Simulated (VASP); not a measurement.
# MgO (P6_3/mmc) in VASP: single point with PBE

Aim: the single point of MgO with PBE.

Program: VASP 6.6.1. These are calculated values, not measurements. Logs are shortened: lines on timing, memory, paths and dates and some standing lists are left out, and cuts for length are marked.

### Step 1. The cell of the first run

Symmetry: P6_3/mmc, No. 194, hexagonal system. The conventional cell has a = 2.923 Å, b = 2.923 Å, c = 5.092 Å, α = 90.00°, β = 90.00°, γ = 120.00°. Mg (site symmetry -3m) has 6 O at 2.11 Å and 2 Mg at 2.55 Å within 2.8 Å. Within 2.8 Å of O (site symmetry -6m2) lie 6 Mg at 2.11 Å.

### Step 2. Single point, PBE

The input, INCAR:

```
SYSTEM = MgO
PREC     = Accurate       ! precision mode
ENCUT    = 840            ! plane-wave cutoff, eV
EDIFF    = 1E-6           ! SCF threshold, eV
ISMEAR   = -1             ! smearing method
SIGMA    = 0.2            ! smearing width, eV
LREAL    = .False.        ! projectors in reciprocal space
LASPH    = .True.         ! aspherical terms in the spheres
NELM     = 120            ! most SCF steps
ALGO     = Normal         ! electronic algorithm
ISIF     = 2              ! what is computed and relaxed
LWAVE    = .False.        ! write WAVECAR
LCHARG   = .True.         ! write CHGCAR
GGA      = PE             ! functional
LELF     = .True.         ! ELF
LVHAR    = .True.       
NBANDS   = 24             ! bands
GGA_COMPAT= .False.
```

The input, KPOINTS:

```
Automatic mesh
0
Gamma
  9 9 4
  0 0 0
```

The input, POSCAR:

```
MgO
1.0
    2.9230552965      0.0000000000      0.0000000000
   -1.4615276482      2.5314401434      0.0000000000
    0.0000000000      0.0000000000      5.0921016473
Mg O
2 2
Direct
    0.0000000000      0.0000000000      0.0000000000
    0.0000000000      0.0000000000      0.5000000000
    0.3333333333      0.6666666667      0.2500000000
    0.6666666667      0.3333333333      0.7500000000
```

Potentials or basis: VASP PAW PBE potentials, release 64 (Mg_sv, O).

The run is started by

```
$ cat potpaw_PBE.64/Mg_sv/POTCAR potpaw_PBE.64/O/POTCAR > POTCAR
$ mpirun -np 1 vasp_std > vasp.out
```

OUTCAR:

```text
SYSTEM = MgO
   PREC = Accurate
   ENCUT = 840
   EDIFF = 1E-6
   ISMEAR = -1
   LREAL = .False.
   LASPH = .True.
   NELM = 120
   ISIF = 2
   GGA = PE

 ion  position               nearest neighbor table
   1  0.000  0.000  0.000-   3 2.11   4 2.11   3 2.11   4 2.11   4 2.11   3 2.11
   2  0.000  0.000  0.500-   3 2.11   4 2.11   3 2.11   4 2.11   4 2.11   3 2.11
   3  0.333  0.667  0.250-   1 2.11   2 2.11   1 2.11   2 2.11   1 2.11   2 2.11
   4  0.667  0.333  0.750-   1 2.11   2 2.11   1 2.11   2 2.11   1 2.11   2 2.11

  LATTYP: Found a hexagonal cell.
 ALAT       =     2.9230552965
 C/A-ratio  =     1.7420476627

  Lattice vectors:

 A1 = (   2.9230552965,   0.0000000000,   0.0000000000)
 A2 = (  -1.4615276482,   2.5314401434,   0.0000000000)
 A3 = (   0.0000000000,   0.0000000000,   5.0921016473)

Analysis of symmetry for initial positions (statically):
=====================================================================
 Subroutine PRICEL returns:
 Original cell was already a primitive cell.

 Routine SETGRP: Setting up the symmetry group for a
 hexagonal supercell.

 Subroutine GETGRP returns: Found 24 space group operations
 (whereof 12 operations were pure point group operations)
 out of a pool of 24 trial point group operations.

The static configuration has the point symmetry D_3d.
 The point group associated with its full space group is D_6h.

Analysis of symmetry for dynamics (positions and initial velocities):
=====================================================================
 Subroutine PRICEL returns:
 Original cell was already a primitive cell.

 Routine SETGRP: Setting up the symmetry group for a
 hexagonal supercell.

 Subroutine GETGRP returns: Found 24 space group operations
 (whereof 12 operations were pure point group operations)
 out of a pool of 24 trial point group operations.

The dynamic configuration has the point symmetry D_3d.
 The point group associated with its full space group is D_6h.

 Subroutine INISYM returns: Found 24 space group operations
 (whereof 12 operations are pure point group operations),
 and found     1 'primitive' translations

----------------------------------------------------------------------------------------

                                     Primitive cell

  volume of cell :      37.6792

  direct lattice vectors                    reciprocal lattice vectors
     2.923055296  0.000000000  0.000000000     0.342107794  0.197516027  0.000000000
    -1.461527648  2.531440143  0.000000000     0.000000000  0.395032054  0.000000000
     0.000000000  0.000000000  5.092101647     0.000000000  0.000000000  0.196382568

  length of vectors
     2.923055296  2.923055296  5.092101647     0.395032054  0.395032054  0.196382568

  position of ions in fractional coordinates (direct lattice)
     0.000000000  0.000000000  0.000000000
     0.000000000  0.000000000  0.500000000
     0.333333333  0.666666667  0.250000000
     0.666666667  0.333333333  0.750000000

  ion indices of the primitive-cell ions
   primitive index   ion index
                 1           1
                 2           2
                 3           3
                 4           4

----------------------------------------------------------------------------------------

 KPOINTS: Automatic mesh

Automatic generation of k-mesh.
 Grid dimensions read from file:
 generate k-points for:    9    9    4

 Generating k-lattice:

  Cartesian coordinates                     Fractional coordinates (reciprocal lattice)
     0.038011977  0.021946225  0.000000000     0.111111111  0.000000000  0.000000000
     0.000000000  0.043892450  0.000000000     0.000000000  0.111111111  0.000000000
     0.000000000  0.000000000  0.049095642     0.000000000  0.000000000  0.250000000

  Length of vectors
     0.043892450  0.043892450  0.049095642

  Shift w.r.t. Gamma in fractional coordinates (k-lattice)
     0.000000000  0.000000000  0.000000000

 Subroutine IBZKPT returns following result:
 ===========================================

 Found     36 irreducible k-points:

 Following reciprocal coordinates:
            Coordinates               Weight
  0.000000  0.000000  0.000000      1.000000
  0.111111  0.000000  0.000000      6.000000
  0.222222  0.000000  0.000000      6.000000
  0.333333  0.000000  0.000000      6.000000
  0.444444  0.000000  0.000000      6.000000
  0.111111  0.111111  0.000000      6.000000
[... 16 lines left out ...]
  0.333333  0.222222  0.250000     24.000000
  0.333333  0.333333  0.250000      4.000000
 [... further k-points ...]
   k-points           NKPTS =     36   k-points in BZ     NKDIM =     36   number of bands    NBANDS=     24
   number of dos      NEDOS =    301   number of ions     NIONS =      4
   total plane-waves  NPLWV =  37632
   dimension x,y,z NGX =    28 NGY =   28 NGZ =   48
   dimension x,y,z NGXF=    56 NGYF=   56 NGZF=   96
   ions per type =               2   2
   NGX,Y,Z   is equivalent  to a cutoff of  15.92, 15.92, 15.67 a.u.
   NGXF,Y,Z  is equivalent  to a cutoff of  31.85, 31.85, 31.34 a.u.
 SYSTEM =  MgO
   PREC   = accura    normal or accurate (medium, high low for compatibility)
   ISTART =      0    job   : 0-new  1-cont  2-samecut
   ICHARG =      2    charge: 1-file 2-atom 10-const
   ISPIN  =      1    spin polarized calculation?
   LNONCOLLINEAR =      F non collinear calculations
   LSORBIT =      F    spin-orbit coupling
   LASPH  =      T    aspherical Exc in radial PAW
   ENCUT  =  840.0 eV  61.74 Ry    7.86 a.u.   6.91  6.91 12.03*2*pi/ulx,y,z
   NELM   =    120;   NELMIN=  2; NELMDL= -5     # of ELM steps
   EDIFF  = 0.1E-05   stopping-criterion for ELM
   LREAL  =      F    real-space projection
   EDIFFG = 0.1E-04   stopping-criterion for IOM
   NSW    =      0    number of steps for IOM
   IBRION =     -1    ionic relax: 0-MD 1-quasi-New 2-CG
   NFREE  =      0    steps in history (QN), initial steepest desc. (CG)
   ISIF   =      2    stress and relaxation
   ISYM   =      2    0-nonsym 1-usesym 2-fastsym
   POTIM  = 0.5000    time-step for ionic-motion
   TEBEG  =    0.0;   TEEND  =   0.0 temperature during run
   PSTRESS=    0.0 pullay stress
   NELECT =      32.0000    total number of electrons
   NUPDOWN=      -1.0000    fix difference up-down
   EMIN   =  10.00;   EMAX   =-10.00  energy-range for DOS
   EFERMI =   0.00;   METHOD = LEGACY
   ISMEAR =    -1;   SIGMA  =   0.20  broadening in eV -4-tet -1-fermi 0-gaus
   EFERMI_NEDOS =   21; number of points for ismear=-14 and -15
   IALGO  =     38    algorithm
   IMIX   =      4    mixing-type and parameters
     AMIX     =   0.40;   BMIX     =  1.00
     AMIX_MAG =   1.60;   BMIX_MAG =  1.00
  volume/ion in A,a.u.               =       9.42        63.57
  Fermi-wavevector in a.u.,A,eV,Ry     =   1.550330  2.929699 32.701930  2.403524
  Thomas-Fermi vector in A             =   2.655009
   LORBIT       =      0    0 simple, 1 ext, 2 COOP (PROOUT), +10 PAW based schemes
   GGA     = PE    functional components
   LHFCALC =     F    Hartree Fock is set to
   AEXX    =    0.0000 exact exchange contribution
   IVDW    =     0    specifies the selected vdW correction
   LEPSILON=     F    determine dielectric tensor
   LRPA    =     F    only Hartree local field effects (RPA)
 non-spin polarized calculation
  energy-cutoff  :      840.00
  volume of cell :       37.68
 maximum number of plane-waves:      2102
 NGX is ok and might be reduce to    28

 number of electron      32.0000009 magnetization

 Free energy of the ion-electron system (eV)
  ---------------------------------------------------
  ext. energy  EPLUGINS =         0.00000000
  ---------------------------------------------------
  free energy    TOTEN  =       -23.14561454 eV

  energy without entropy =      -23.14561152  energy(sigma->0) =      -23.14561303

 E-fermi :   5.5914     XC(G=0): -11.3346

 val. band max:        3.0269742047   @ k =   0.0000   0.0000   0.0000
 cond. band min:       7.4933468021   @ k =   0.0000   0.0000   0.0000
 fundamental gap:      4.4663725974
 Fermi energy:         5.5913581558

 k-point     1 :       0.0000    0.0000    0.0000
  band No.  band energies     occupation
      1     -69.6258      2.00000
      2     -69.6053      2.00000
      3     -36.5000      2.00000
      4     -36.3451      2.00000
      5     -36.3451      2.00000
      6     -36.3261      2.00000
[... 16 lines left out ...]
     23      20.3493      0.00000
     24      20.3493      0.00000

 k-point     2 :       0.1111    0.0000    0.0000
  band No.  band energies     occupation
      1     -69.6250      2.00000
      2     -69.6046      2.00000
      3     -36.4975      2.00000
      4     -36.3545      2.00000
      5     -36.3472      2.00000
      6     -36.3341      2.00000
[... 16 lines left out ...]
     23      20.3040      0.00000
     24      20.3071      0.00000

 k-point     3 :       0.2222    0.0000    0.0000
  band No.  band energies     occupation
      1     -69.6229      2.00000
      2     -69.6026      2.00000
      3     -36.4913      2.00000
      4     -36.3785      2.00000
      5     -36.3544      2.00000
      6     -36.3525      2.00000
[... 16 lines left out ...]
     23      20.2254      0.00000
     24      20.8486      0.00000
[... 514 lines left out ...]
 k-point    23 :       0.3333    0.2222    0.2500
  band No.  band energies     occupation
      1     -69.6152      2.00000
      2     -69.6010      2.00000
      3     -36.4518      2.00000
      4     -36.4084      2.00000
      5     -36.3878      2.00000
      6     -36.3788      2.00000
[... 16 lines left out ...]
     23      17.4088      0.00000
     24      21.2550      0.00000

 k-point    24 :       0.3333    0.3333    0.2500
  band No.  band energies     occupation
      1     -69.6147      2.00000
      2     -69.6005      2.00000
      3     -36.4507      2.00000
      4     -36.3964      2.00000
      5     -36.3964      2.00000
      6     -36.3772      2.00000
[... 16 lines left out ...]
     23      17.4147      0.00000
     24      21.5988      0.00000

 [... further k-points ...]

------------------------ aborting loop because EDIFF is reached ----------------------------------------

  FORCE on cell =-STRESS in cart. coord.  units (eV):
  Direction    XX          YY          ZZ          XY          YZ          ZX
  --------------------------------------------------------------------------------------
  -------------------------------------------------------------------------------------
  Total        1.2768550      1.2768550      1.4999532      0.0000000      0.0000000      0.0000000
  in kB       54.2938197     54.2938197     63.7802942      0.0000000      0.0000000      0.0000000
  external PRESSURE =      57.4559779 kB  Pullay stress =       0.0000000 kB

 VOLUME and BASIS-vectors are now :
 -----------------------------------------------------------------------------
  energy-cutoff  :      840.00
  volume of cell :       37.68
      direct lattice vectors                 reciprocal lattice vectors
     2.923055296  0.000000000  0.000000000     0.342107794  0.197516027  0.000000000
    -1.461527648  2.531440143  0.000000000     0.000000000  0.395032054  0.000000000
     0.000000000  0.000000000  5.092101647     0.000000000  0.000000000  0.196382568

 POSITION                                       TOTAL-FORCE (eV/Angst)
 -----------------------------------------------------------------------------------
      0.00000      0.00000      0.00000         0.000000      0.000000      0.000000
      0.00000      0.00000      2.54605         0.000000      0.000000      0.000000
     -0.00000      1.68763      1.27303         0.000000     -0.000000     -0.000000
      1.46153      0.84381      3.81908        -0.000000      0.000000      0.000000
 -----------------------------------------------------------------------------------
    total drift:                                0.000000     -0.000000      0.000000

  FREE ENERGIE OF THE ION-ELECTRON SYSTEM (eV)
  ---------------------------------------------------
  free  energy   TOTEN  =       -23.1456145444 eV

  energy  without entropy=      -23.1456115179  energy(sigma->0) =      -23.14561303
```

Wall time 80 s (1 thread of AMD EPYC 7R43 (Zen 3), shared host); peak memory 0.17 GiB.

Results:

| Property | Result |
| --- | --- |
| Free energy | -23.1456 eV |
| Pressure | 5.7 GPa |
| Band gap on the k mesh | 4.47 eV |

Caveat: the cell stands under pressure.
